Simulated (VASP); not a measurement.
# MgSe (F-43m) in VASP: notebook

MgSe is run at these levels: r2SCAN; tasks: single point.

Program: VASP 6.6.1. These are calculated values, not measurements. Logs are shortened: lines on timing, memory, paths and dates and some standing lists are left out, and cuts for length are marked.

### Step 1. The cell of the first run

The structure is cubic, space group F-43m (No. 216). The conventional cell has a = 5.947 Å, b = 5.947 Å, c = 5.947 Å, α = 90.00°, β = 90.00°, γ = 90.00°. Mg (site symmetry -43m) has 4 Se at 2.58 Å within 3.4 Å. Se (site symmetry -43m) has 4 Mg at 2.58 Å within 3.4 Å.

### Step 2. Single point, r2SCAN

File POSCAR:

```
MgSe
1.0
    0.0000000000      2.9735414851      2.9735414851
    2.9735414851      0.0000000000      2.9735414851
    2.9735414851      2.9735414851      0.0000000000
Mg Se
1 1
Direct
    0.0000000000      0.0000000000      0.0000000000
    0.2500000000      0.2500000000      0.2500000000
```

File INCAR.step1:

```
SYSTEM = MgSe
  PREC = Accurate
  ENCUT = 660
  ISMEAR = 0
  SIGMA = 0.01
  LREAL = .FALSE.
  LASPH = .TRUE.
  NELM = 120
  NBANDS = 11
  GGA = PE
  ALGO = Normal
  EDIFF = 1E-5
  LWAVE = .TRUE.
  LCHARG = .FALSE.
  GGA_COMPAT = .FALSE.
```

File INCAR.step2:

```
SYSTEM = MgSe
  PREC = Accurate
  ENCUT = 660
  EDIFF = 1E-6
  ISMEAR = 0
  SIGMA = 0.01
  LREAL = .FALSE.
  LASPH = .TRUE.
  NELM = 120
  ALGO = Normal
  ISIF = 2
  LWAVE = .FALSE.
  LCHARG = .FALSE.
  METAGGA = R2SCAN
  LMIXTAU = .TRUE.
  NBANDS = 11
  ISTART = 1
  GGA_COMPAT = .FALSE.
```

File KPOINTS:

```
regular mesh
0
G
  4 4 4
  0 0 0
```

Potentials or basis: VASP PAW PBE potentials, release 64 (Mg, Se).

The run is started by

```console
cat potpaw_PBE.64/Mg/POTCAR potpaw_PBE.64/Se/POTCAR > POTCAR
cp INCAR.step1 INCAR
mpirun -np 1 vasp_std > vasp.out
cp INCAR.step2 INCAR
mpirun -np 1 vasp_std > vasp.out
```

OUTCAR:

```text
SYSTEM = MgSe
   PREC = Accurate
   ENCUT = 660
   EDIFF = 1E-6
   ISMEAR = 0
   LREAL = .FALSE.
   LASPH = .TRUE.
   NELM = 120
   ISIF = 2
   METAGGA = R2SCAN
   ISTART = 1

 ion  position               nearest neighbor table
   1  0.000  0.000  0.000-   2 2.58   2 2.58   2 2.58   2 2.58
   2  0.250  0.250  0.250-   1 2.58   1 2.58   1 2.58   1 2.58

  LATTYP: Found a face centered cubic cell.
 ALAT       =     5.9470829702

  Lattice vectors:

 A1 = (   0.0000000000,   2.9735414851,   2.9735414851)
 A2 = (   2.9735414851,   0.0000000000,   2.9735414851)
 A3 = (   2.9735414851,   2.9735414851,   0.0000000000)

Analysis of symmetry for initial positions (statically):
=====================================================================
 Subroutine PRICEL returns:
 Original cell was already a primitive cell.

 Routine SETGRP: Setting up the symmetry group for a
 face centered cubic supercell.

 Subroutine GETGRP returns: Found 24 space group operations
 (whereof 24 operations were pure point group operations)
 out of a pool of 48 trial point group operations.

The static configuration has the point symmetry T_d .

Analysis of symmetry for dynamics (positions and initial velocities):
=====================================================================
 Subroutine PRICEL returns:
 Original cell was already a primitive cell.

 Routine SETGRP: Setting up the symmetry group for a
 face centered cubic supercell.

 Subroutine GETGRP returns: Found 24 space group operations
 (whereof 24 operations were pure point group operations)
 out of a pool of 48 trial point group operations.

The dynamic configuration has the point symmetry T_d .

 Subroutine INISYM returns: Found 24 space group operations
 (whereof 24 operations are pure point group operations),
 and found     1 'primitive' translations

----------------------------------------------------------------------------------------

                                     Primitive cell

  volume of cell :      52.5838

  direct lattice vectors                    reciprocal lattice vectors
     0.000000000  2.973541485  2.973541485    -0.168149663  0.168149663  0.168149663
     2.973541485  0.000000000  2.973541485     0.168149663 -0.168149663  0.168149663
     2.973541485  2.973541485  0.000000000     0.168149663  0.168149663 -0.168149663

  length of vectors
     4.205222697  4.205222697  4.205222697     0.291243760  0.291243760  0.291243760

[... 63 lines left out ...]
   EDIFF  = 0.1E-05   stopping-criterion for ELM
   LREAL  =      F    real-space projection
[... 7 lines left out ...]
   TEBEG  =    0.0;   TEEND  =   0.0 temperature during run
   PSTRESS=    0.0 pullay stress
   NELECT =       8.0000    total number of electrons
   NUPDOWN=      -1.0000    fix difference up-down
   EMIN   =  10.00;   EMAX   =-10.00  energy-range for DOS
   EFERMI =   0.00;   METHOD = LEGACY
   ISMEAR =     0;   SIGMA  =   0.01  broadening in eV -4-tet -1-fermi 0-gaus
   EFERMI_NEDOS =   21; number of points for ismear=-14 and -15
   IALGO  =     38    algorithm
   IMIX   =      4    mixing-type and parameters
     AMIX     =   0.40;   BMIX     =  1.00
     AMIX_MAG =   1.60;   BMIX_MAG =  1.00
  volume/ion in A,a.u.               =      26.29       177.43
  Fermi-wavevector in a.u.,A,eV,Ry     =   0.873952  1.651529 10.392018  0.763792
  Thomas-Fermi vector in A             =   1.993415
   LORBIT       =      0    0 simple, 1 ext, 2 COOP (PROOUT), +10 PAW based schemes
   METAGGA = R2SCAN    functional components
   LHFCALC =     F    Hartree Fock is set to
   AEXX    =    0.0000 exact exchange contribution
   IVDW    =     0    specifies the selected vdW correction
   LEPSILON=     F    determine dielectric tensor
   LRPA    =     F    only Hartree local field effects (RPA)
 non-spin polarized calculation
 Gauss-broadening in eV      SIGMA  =   0.01
  energy-cutoff  :      660.00
  volume of cell :       52.58
 maximum number of plane-waves:      2085
   NGX = 17   NGY = 17   NGZ = 17

 number of electron       8.0000000 magnetization

 Free energy of the ion-electron system (eV)
  ---------------------------------------------------
  ext. energy  EPLUGINS =         0.00000000
  ---------------------------------------------------
  free energy    TOTEN  =       -21.38250398 eV

  energy without entropy =      -21.38250398  energy(sigma->0) =      -21.38250398

 E-fermi :   0.4544     XC(G=0):  -8.5317

 val. band max:        0.3692215885   @ k =   0.0000   0.0000   0.0000
 cond. band min:       3.6820051680   @ k =   0.0000   0.0000   0.0000
 fundamental gap:      3.3127835795
 Fermi energy:         0.4544015427

 k-point     1 :       0.0000    0.0000    0.0000
  band No.  band energies     occupation
      1     -11.6296      2.00000
      2       0.3692      2.00000
      3       0.3692      2.00000
      4       0.3692      2.00000
      5       3.6820      0.00000
      6       8.1286      0.00000
      7       8.1286      0.00000
      8       8.1286      0.00000
      9      11.2970      0.00000
     10      11.2970      0.00000
     11      12.9797      0.00000
[... 85 lines left out ...]
 k-point     8 :      -0.2500    0.5000    0.2500
  band No.  band energies     occupation
      1     -10.8549      2.00000
      2      -2.0696      2.00000
      3      -1.5296      2.00000
      4      -1.0264      2.00000
      5       6.0179      0.00000
      6       8.2443      0.00000
      7       8.6057      0.00000
      8       8.6779      0.00000
      9      12.8437      0.00000
     10      14.1607      0.00000
     11      14.6397      0.00000

------------------------ aborting loop because EDIFF is reached ----------------------------------------

  FORCE on cell =-STRESS in cart. coord.  units (eV):
  Direction    XX          YY          ZZ          XY          YZ          ZX
  --------------------------------------------------------------------------------------
  -------------------------------------------------------------------------------------
  Total       -0.0376593     -0.0376593     -0.0376593     -0.0000000     -0.0000000     -0.0000000
  in kB       -1.1474410     -1.1474410     -1.1474410     -0.0000000     -0.0000000     -0.0000000
  external PRESSURE =      -1.1474410 kB  Pullay stress =       0.0000000 kB

 VOLUME and BASIS-vectors are now :
 -----------------------------------------------------------------------------
  energy-cutoff  :      660.00
  volume of cell :       52.58
      direct lattice vectors                 reciprocal lattice vectors
     0.000000000  2.973541485  2.973541485    -0.168149663  0.168149663  0.168149663
     2.973541485  0.000000000  2.973541485     0.168149663 -0.168149663  0.168149663
     2.973541485  2.973541485  0.000000000     0.168149663  0.168149663 -0.168149663

 POSITION                                       TOTAL-FORCE (eV/Angst)
 -----------------------------------------------------------------------------------
      0.00000      0.00000      0.00000         0.000000     -0.000000      0.000000
      1.48677      1.48677      1.48677        -0.000000      0.000000     -0.000000
 -----------------------------------------------------------------------------------
    total drift:                                0.000000      0.000000      0.000000

  FREE ENERGIE OF THE ION-ELECTRON SYSTEM (eV)
  ---------------------------------------------------
  free  energy   TOTEN  =       -21.3825039839 eV

  energy  without entropy=      -21.3825039839  energy(sigma->0) =      -21.38250398
```

Run time: 21 s. Hardware: 1 thread of Intel Xeon 6975P-C (Granite Rapids), shared host; peak memory 0.21 GiB.

What came out:

| Property | Result |
| --- | --- |
| Free energy | -21.3825 eV |
| Pressure | -0.1 GPa |
| Band gap on the k mesh | 3.31 eV |

Levels at points of the mesh, in eV from the valence-band top:
```csv
k point,band 2,band 3,band 4,band 5,band 6,band 7
"(0.00, 0.00, 0.00)",0.00,0.00,0.00,3.31,7.76,7.76
"(0.50, 0.00, 0.00)",-3.21,-0.37,-0.37,4.90,7.51,7.51
"(0.50, 0.50, 0.00)",-2.93,-1.12,-1.12,3.88,5.50,11.64
```

Caveat: the k points lie up to 0.46 Å⁻¹ apart; the PAW data sets were made with another functional, which shifts forces and pressure a little.

### Step 3. Single point, r2SCAN

POSCAR is that of step 2.

File INCAR.step1:

```
PREC = Accurate ; ENCUT = 660
ISMEAR = 0 ; SIGMA = 0.01
LREAL = F ; LASPH = T
NELM = 120 ; NBANDS = 11
GGA = PE ; ALGO = Normal
EDIFF = 1E-5 ; LWAVE = T
LCHARG = F ; GGA_COMPAT = F
```

File INCAR.step2:

```
PREC = Accurate ; ENCUT = 660
EDIFF = 1E-6 ; ISMEAR = 0
SIGMA = 0.01 ; LREAL = F
LASPH = T ; NELM = 120
ALGO = Normal ; ISIF = 2
LWAVE = F ; LCHARG = F
METAGGA = R2SCAN ; LMIXTAU = T
NBANDS = 11 ; ISTART = 1
GGA_COMPAT = F
```

File KPOINTS:

```
regular mesh
0
Gamma
  6 6 6
```

Potentials or basis: VASP PAW PBE potentials, release 64 (Mg, Se).

The run is started by

```console
cat potpaw_PBE.64/Mg/POTCAR potpaw_PBE.64/Se/POTCAR > POTCAR
cp INCAR.step1 INCAR
mpirun -np 1 vasp_std > vasp.out
cp INCAR.step2 INCAR
mpirun -np 1 vasp_std > vasp.out
```

Wall time 35 s (1 thread of Intel Xeon 6975P-C (Granite Rapids), shared host); peak memory 0.22 GiB.

The run converged. Its results:

| Item | Value |
| --- | --- |
| Free energy | -21.3991 eV |
| Pressure | -0.2 GPa |
| Band gap on the k mesh | 3.32 eV |

Levels at points of the mesh, in eV from the valence-band top:
| k point | band 2 | band 3 | band 4 | band 5 | band 6 | band 7 |
| --- | --- | --- | --- | --- | --- | --- |
| (0.00, 0.00, 0.00) | 0.00 | 0.00 | 0.00 | 3.32 | 7.77 | 7.77 |
| (0.50, 0.00, 0.00) | -3.21 | -0.37 | -0.37 | 4.90 | 7.52 | 7.52 |
| (0.50, 0.50, 0.00) | -2.92 | -1.12 | -1.12 | 3.88 | 5.50 | 11.64 |

Caveat: the PAW data sets were made with another functional, which shifts forces and pressure a little.
